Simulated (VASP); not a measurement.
# GdO (F-43m) in VASP: single point with PBE

Aim: the single point of GdO with PBE.

All numbers are computed with VASP 6.6.1; they aren't measurements. Logs are shortened: lines on timing, memory, paths and dates and some standing lists are left out, and cuts for length are marked.

**1. The cell of the first run**

Symmetry: F-43m, No. 216, cubic system. The conventional cell has a = 5.400 Å, b = 5.400 Å, c = 5.400 Å, α = 90.00°, β = 90.00°, γ = 90.00°. Gd (site symmetry -43m) has 4 O at 2.34 Å within 3.1 Å. O (site symmetry -43m) has 4 Gd at 2.34 Å within 3.1 Å.

**2. Single point, PBE, collinear spin, ferromagnetic start**

INCAR

```
  PREC = Accurate
  ENCUT = 600
  EDIFF = 1E-6
  ISMEAR = -1
  SIGMA = 0.1
  LREAL = F
  LASPH = T
  NELM = 200
  ALGO = Normal
  ISIF = 2
  LWAVE = F
  LCHARG = T
  ISPIN = 2
  MAGMOM = 8.4 8.4 0 0
  LORBIT = 11
  LMAXMIX = 6
  GGA = PE
  LELF = T
  LVHAR = T
  NBANDS = 36
  GGA_COMPAT = F
```

KPOINTS

```
Automatic mesh
0
Gamma
  9 9 9
```

POSCAR

```
GdO
1.0
    0.0000000000      5.4000000000      5.4000000000
    2.7000000000      0.0000000000      2.7000000000
    2.7000000000      2.7000000000      0.0000000000
Gd O
2 2
Direct
    0.0000000000      0.0000000000      0.0000000000
    0.5000000000      0.0000000000      0.0000000000
    0.1250000000      0.2500000000      0.2500000000
    0.6250000000      0.2500000000      0.2500000000
```

Potentials or basis: VASP PAW PBE potentials, release 64 (Gd, O).

Started as:

```
cat potpaw_PBE.64/Gd/POTCAR potpaw_PBE.64/O/POTCAR > POTCAR
mpirun -np 1 vasp_std > vasp.out
```

OUTCAR:

```text
PREC = Accurate
   ENCUT = 600
   EDIFF = 1E-6
   ISMEAR = -1
   LREAL = F
   LASPH = T
   NELM = 200
   ISIF = 2
   ISPIN = 2
   LORBIT = 11
   GGA = PE

 ion  position               nearest neighbor table
   1  0.000  0.000  0.000-   3 2.34   4 2.34   3 2.34   3 2.34
   2  0.500  0.000  0.000-   4 2.34   3 2.34   4 2.34   4 2.34
   3  0.125  0.250  0.250-   1 2.34   1 2.34   1 2.34   2 2.34
   4  0.625  0.250  0.250-   2 2.34   2 2.34   1 2.34   2 2.34

  LATTYP: Found a trigonal (rhomboedric) cell.
 ALAT       =     6.6136223055
 COS(alpha) =     0.8333333333

  Lattice vectors:

 A1 = (   2.7000000000,  -2.7000000000,  -5.4000000000)
 A2 = (   5.4000000000,  -2.7000000000,  -2.7000000000)
 A3 = (   2.7000000000,  -5.4000000000,  -2.7000000000)

Analysis of symmetry for initial positions (statically):
=====================================================================
 Subroutine PRICEL returns following result:

  LATTYP: Found a face centered cubic cell.
 ALAT       =     5.4000000000
[... 12 lines left out ...]
 Subroutine GETGRP returns: Found  6 space group operations
 (whereof  6 operations were pure point group operations)
 out of a pool of 12 trial point group operations.

The static configuration has the point symmetry C_3v.

Analysis of symmetry for dynamics (positions and initial velocities):
=====================================================================
 Subroutine PRICEL returns following result:

  LATTYP: Found a face centered cubic cell.
 ALAT       =     5.4000000000
[... 12 lines left out ...]
 Subroutine GETGRP returns: Found  6 space group operations
 (whereof  6 operations were pure point group operations)
 out of a pool of 12 trial point group operations.

The dynamic configuration has the point symmetry C_3v.

Analysis of structural, dynamic, and magnetic symmetry:
=====================================================================
 Subroutine PRICEL returns following result:

  LATTYP: Found a face centered cubic cell.
 ALAT       =     5.4000000000
[... 12 lines left out ...]
 Subroutine GETGRP returns: Found  6 space group operations
 (whereof  6 operations were pure point group operations)
 out of a pool of 12 trial point group operations.

The overall configuration has the point symmetry C_3v.

 Subroutine INISYM returns: Found  6 space group operations
 (whereof  6 operations are pure point group operations),
 and found     2 'primitive' translations

----------------------------------------------------------------------------------------

                                     Primitive cell

  volume of cell :      39.3660

  direct lattice vectors                    reciprocal lattice vectors
     0.000000000  2.700000000  2.700000000    -0.185185185  0.185185185  0.185185185
     2.700000000  0.000000000  2.700000000     0.185185185 -0.185185185  0.185185185
     2.700000000  2.700000000  0.000000000     0.185185185  0.185185185 -0.185185185

  length of vectors
     3.818376618  3.818376618  3.818376618     0.320750150  0.320750150  0.320750150

  position of ions in fractional coordinates (direct lattice)
     0.000000000  0.000000000  0.000000000
     0.250000000  0.250000000  0.250000000

  ion indices of the primitive-cell ions
   primitive index   ion index
                 1           1
                 2           3

----------------------------------------------------------------------------------------

 KPOINTS: Automatic mesh

Automatic generation of k-mesh.
 Grid dimensions read from file:
 generate k-points for:    9    9    9

 Generating k-lattice:

  Cartesian coordinates                     Fractional coordinates (reciprocal lattice)
    -0.010288066  0.010288066  0.010288066     0.111111111  0.000000000  0.000000000
     0.020576132 -0.020576132  0.020576132     0.000000000  0.111111111  0.000000000
     0.020576132  0.020576132 -0.020576132     0.000000000  0.000000000  0.111111111

  Length of vectors
     0.017819453  0.035638906  0.035638906

  Shift w.r.t. Gamma in fractional coordinates (k-lattice)
     0.000000000  0.000000000  0.000000000

 Subroutine IBZKPT returns following result:
 ===========================================

 Found     85 irreducible k-points:

 Following reciprocal coordinates:
            Coordinates               Weight
  0.000000  0.000000  0.000000      1.000000
  0.111111  0.000000  0.000000      2.000000
  0.222222  0.000000  0.000000      2.000000
  0.333333  0.000000  0.000000      2.000000
  0.444444  0.000000  0.000000      2.000000
  0.000000  0.111111  0.000000      6.000000
[... 16 lines left out ...]
 -0.111111  0.222222  0.000000      6.000000
  0.000000  0.333333  0.000000      6.000000
 [... further k-points ...]
   k-points           NKPTS =     85   k-points in BZ     NKDIM =     85   number of bands    NBANDS=     36
   number of dos      NEDOS =    301   number of ions     NIONS =      4
   total plane-waves  NPLWV =  65536
   dimension x,y,z NGX =    64 NGY =   32 NGZ =   32
   dimension x,y,z NGXF=   128 NGYF=   64 NGZF=   64
   ions per type =               2   2
   NGX,Y,Z   is equivalent  to a cutoff of  13.93, 13.93, 13.93 a.u.
   NGXF,Y,Z  is equivalent  to a cutoff of  27.86, 27.86, 27.86 a.u.
 SYSTEM =  unknown system
   PREC   = accura    normal or accurate (medium, high low for compatibility)
   ISTART =      0    job   : 0-new  1-cont  2-samecut
   ICHARG =      2    charge: 1-file 2-atom 10-const
   ISPIN  =      2    spin polarized calculation?
   LNONCOLLINEAR =      F non collinear calculations
   LSORBIT =      F    spin-orbit coupling
   LASPH  =      T    aspherical Exc in radial PAW
   ENCUT  =  600.0 eV  44.10 Ry    6.64 a.u.  15.25  7.63  7.63*2*pi/ulx,y,z
   NELM   =    200;   NELMIN=  2; NELMDL= -5     # of ELM steps
   EDIFF  = 0.1E-05   stopping-criterion for ELM
   LREAL  =      F    real-space projection
   EDIFFG = 0.1E-04   stopping-criterion for IOM
   NSW    =      0    number of steps for IOM
   IBRION =     -1    ionic relax: 0-MD 1-quasi-New 2-CG
   NFREE  =      0    steps in history (QN), initial steepest desc. (CG)
   ISIF   =      2    stress and relaxation
   ISYM   =      2    0-nonsym 1-usesym 2-fastsym
   POTIM  = 0.5000    time-step for ionic-motion
   TEBEG  =    0.0;   TEEND  =   0.0 temperature during run
   PSTRESS=    0.0 pullay stress
   NELECT =      48.0000    total number of electrons
   NUPDOWN=      -1.0000    fix difference up-down
   EMIN   =  10.00;   EMAX   =-10.00  energy-range for DOS
   EFERMI =   0.00;   METHOD = LEGACY
   ISMEAR =    -1;   SIGMA  =   0.10  broadening in eV -4-tet -1-fermi 0-gaus
   EFERMI_NEDOS =   21; number of points for ismear=-14 and -15
   IALGO  =     38    algorithm
   IMIX   =      4    mixing-type and parameters
     AMIX     =   0.40;   BMIX     =  1.00
     AMIX_MAG =   1.60;   BMIX_MAG =  1.00
  volume/ion in A,a.u.               =      19.68       132.83
  Fermi-wavevector in a.u.,A,eV,Ry     =   1.388156  2.623234 26.218100  1.926976
  Thomas-Fermi vector in A             =   2.512309
   LORBIT       =     11    0 simple, 1 ext, 2 COOP (PROOUT), +10 PAW based schemes
   GGA     = PE    functional components
   LHFCALC =     F    Hartree Fock is set to
   AEXX    =    0.0000 exact exchange contribution
   IVDW    =     0    specifies the selected vdW correction
   LEPSILON=     F    determine dielectric tensor
   LRPA    =     F    only Hartree local field effects (RPA)
 spin polarized calculation
  energy-cutoff  :      600.00
  volume of cell :       78.73
 maximum number of plane-waves:      2671
 NGX is ok and might be reduce to    64
   NGX = 31   NGY = 15   NGZ = 15

 number of electron      48.0000009 magnetization      15.0543921

 Free energy of the ion-electron system (eV)
  ---------------------------------------------------
  ext. energy  EPLUGINS =         0.00000000
  ---------------------------------------------------
  free energy    TOTEN  =       -44.17506993 eV

  energy without entropy =      -44.03091638  energy(sigma->0) =      -44.10299315

 E-fermi :   4.0957     XC(G=0): -10.0790

 val. band max:        4.0882935537   @ k =   0.0000   0.2222   0.1111
 cond. band min:       4.0987180822   @ k =   0.1111   0.4444   0.2222
 fundamental gap:      0.0104245285
 Fermi energy:         4.0956745215

 spin component 1

 k-point     1 :       0.0000    0.0000    0.0000
  band No.  band energies     occupation
      1     -41.3705      1.00000
      2     -41.3322      1.00000
      3     -19.5694      1.00000
      4     -18.7266      1.00000
      5     -18.7266      1.00000
      6     -18.6486      1.00000
[... 925 lines left out ...]
     35       6.2748      0.00000
     36       7.3478      0.00000

 [... further k-points ...]

 spin component 2

 k-point     1 :       0.0000    0.0000    0.0000
  band No.  band energies     occupation
      1     -38.2138      1.00000
      2     -38.1624      1.00000
      3     -17.8746      1.00000
      4     -16.4425      1.00000
      5     -16.4425      1.00000
      6     -16.3433      1.00000
[... 925 lines left out ...]
     35       7.3980      0.00000
     36       8.5035      0.00000

 [... further k-points ...]

------------------------ aborting loop because EDIFF is reached ----------------------------------------

  FORCE on cell =-STRESS in cart. coord.  units (eV):
  Direction    XX          YY          ZZ          XY          YZ          ZX
  --------------------------------------------------------------------------------------
  -------------------------------------------------------------------------------------
  Total       -0.2626376     -0.2626376     -0.2626376      0.0004559     -0.0004559      0.0004559
  in kB       -5.3446124     -5.3446124     -5.3446124      0.0092774     -0.0092774      0.0092774
  external PRESSURE =      -5.3446124 kB  Pullay stress =       0.0000000 kB

 VOLUME and BASIS-vectors are now :
 -----------------------------------------------------------------------------
  energy-cutoff  :      600.00
  volume of cell :       78.73
      direct lattice vectors                 reciprocal lattice vectors
     0.000000000  5.400000000  5.400000000    -0.092592593  0.092592593  0.092592593
     2.700000000  0.000000000  2.700000000     0.185185185 -0.185185185  0.185185185
     2.700000000  2.700000000  0.000000000     0.185185185  0.185185185 -0.185185185

 POSITION                                       TOTAL-FORCE (eV/Angst)
 -----------------------------------------------------------------------------------
      0.00000      0.00000      0.00000        -0.001347      0.001347      0.001347
      0.00000      2.70000      2.70000        -0.001347      0.001347      0.001347
      1.35000      1.35000      1.35000         0.001347     -0.001347     -0.001347
      1.35000      4.05000      4.05000         0.001347     -0.001347     -0.001347
 -----------------------------------------------------------------------------------
    total drift:                                0.000022     -0.000023     -0.000022

  FREE ENERGIE OF THE ION-ELECTRON SYSTEM (eV)
  ---------------------------------------------------
  free  energy   TOTEN  =       -44.1750699306 eV

  energy  without entropy=      -44.0309163769  energy(sigma->0) =      -44.10299315

 total charge

# of ion       s       p       d       f       tot
--------------------------------------------------
    1        2.032   5.633   0.472   7.085  15.222
    2        2.032   5.633   0.472   7.085  15.222
    3        1.565   3.429   0.000   0.000   4.994
    4        1.565   3.429   0.000   0.000   4.994
--------------------------------------------------
tot          7.195  18.124   0.943  14.170  40.432

 magnetization (x)

# of ion       s       p       d       f       tot
--------------------------------------------------
    1        0.001  -0.056   0.173   6.729   6.847
    2        0.001  -0.056   0.173   6.729   6.847
    3        0.002  -0.020   0.000   0.000  -0.017
    4        0.002  -0.020   0.000   0.000  -0.017
--------------------------------------------------
tot          0.006  -0.150   0.345  13.459  13.661
```

Run time: 24 min. Hardware: 1 thread of Intel Xeon Platinum 8259CL at 2.50GHz (Skylake/Cascade Lake), shared host; peak memory 0.62 GiB.

What came out:

| Quantity | Value |
| --- | --- |
| Free energy | -44.1751 eV |
| Pressure | -0.5 GPa |
| Net moment | 15.05 μB per cell |
| Site moments | Gd +6.85; O -0.02 μB |
| Valence electrons inside the program's atomic spheres | Gd 15.22; O 4.99 |

Caveat: spin-orbit coupling is left out, which moves the levels of the heavy elements; semilocal functionals describe open f shells poorly, which spoils levels, moments and volumes. The state reached can hang on the start; a lower one may exist.
